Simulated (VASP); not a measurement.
## ZrSi11O23 (a cell with a defect): single point with PBE

System: ZrSi11O23 (a cell with a defect).

```
CELL_PARAMETERS angstrom
-2.51041 4.34816 5.50927
5.02082 0.00000 5.50927
5.02082 8.69631 0.00000
ATOMIC_POSITIONS crystal
Si 0.41600 0.90091 0.05275
Si 0.04225 0.40109 0.27881
Si 0.98378 0.01564 0.24656
Si 0.48676 0.50550 0.97891
Si 0.96836 0.59921 0.45808
Si 0.56152 0.10634 0.20536
Si 0.38074 0.92814 0.53642
Si 0.92099 0.39077 0.79397
Si 0.96687 0.99444 0.73193
Si 0.07611 0.58939 0.94431
Si 0.53505 0.07778 0.71772
O 0.16731 0.47247 0.35673
O 0.53633 0.93106 0.15329
O 0.92423 0.83279 0.38869
O 0.44170 0.31841 0.12262
O 0.18210 0.92929 0.13530
O 0.82955 0.49017 0.40934
O 0.45791 0.30185 0.61447
O 0.78916 0.11685 0.18119
O 0.50605 0.67320 0.04268
O 0.03407 0.17952 0.29922
O 0.45667 0.08288 0.38135
O 0.00583 0.54512 0.12536
O 0.03416 0.42292 0.89435
O 0.47734 0.92962 0.65858
O 0.95548 0.80354 0.87141
O 0.14651 0.95381 0.58917
O 0.68579 0.43176 0.86296
O 0.30840 0.58508 0.89979
O 0.76843 0.05835 0.67657
O 0.45609 0.70782 0.50288
O 0.00232 0.16984 0.77502
O 0.44009 0.05494 0.89148
O 0.96003 0.54414 0.62743
Zr 0.53965 0.48338 0.43913
```

```yaml
Program: VASP 6.6.1
Task: single point
Functional: PBE
Potentials_or_basis: VASP PAW PBE potentials, release 64 (Si, O, Zr_sv)
Cutoff: 520 eV
k_mesh: 1 × 1 × 1
Occupations: fermi-dirac, width 0.01 eV
Spin: no spin polarisation
```

```
Largest force : 0.186 eV/Å
```

Forces in eV/Å, atoms in the order of the input:
```
Si   0.022 -0.006 -0.013
Si   0.015 -0.112 -0.089
Si   0.001  0.019  0.006
Si   0.011  0.038  0.020
Si   0.059 -0.017  0.020
Si  -0.021  0.038 -0.005
Si  -0.018  0.025  0.028
Si   0.029 -0.005  0.033
Si   0.021  0.034  0.033
Si  -0.021  0.005  0.008
Si  -0.041  0.023  0.022
O   -0.004 -0.075 -0.060
O    0.029 -0.040 -0.010
O   -0.071  0.051  0.079
O   -0.064  0.069  0.088
O    0.020 -0.042  0.050
O    0.019 -0.132 -0.050
O   -0.019  0.131 -0.047
O   -0.069  0.079 -0.130
O    0.041  0.000 -0.063
O    0.026 -0.060 -0.103
O    0.004 -0.011 -0.010
O   -0.076 -0.122 -0.069
O   -0.016 -0.100  0.097
O   -0.049 -0.004  0.084
O   -0.010  0.084  0.094
O    0.102  0.082  0.106
O    0.066 -0.009  0.094
O   -0.048  0.086 -0.067
O   -0.051  0.083  0.005
O    0.182  0.022  0.032
O    0.094  0.020 -0.048
O   -0.056  0.000 -0.013
O   -0.042 -0.022 -0.089
Zr  -0.065 -0.132 -0.033
```

Levels at points of the mesh, in eV from the Fermi level:
```csv
k point,band 92,band 93,band 94,band 95,band 96,band 97,band 98,band 99,band 100,band 101
"(0.00, 0.00, 0.00)",-0.75,-0.67,-0.59,-0.48,-0.35,3.10,3.51,3.61,4.42,5.02
```

Wall time 2.8 min on 1 thread of Intel Xeon 8481C (shared host), peak memory 0.52 GiB.

Caveat: the k points lie up to 0.92 Å⁻¹ apart, too coarse for converged energies, forces and pressures; the cell carries a net charge on a neutralising background, which shifts energy and pressure; the cell is charged against a uniform background, so pressure and absolute levels hang on convention.
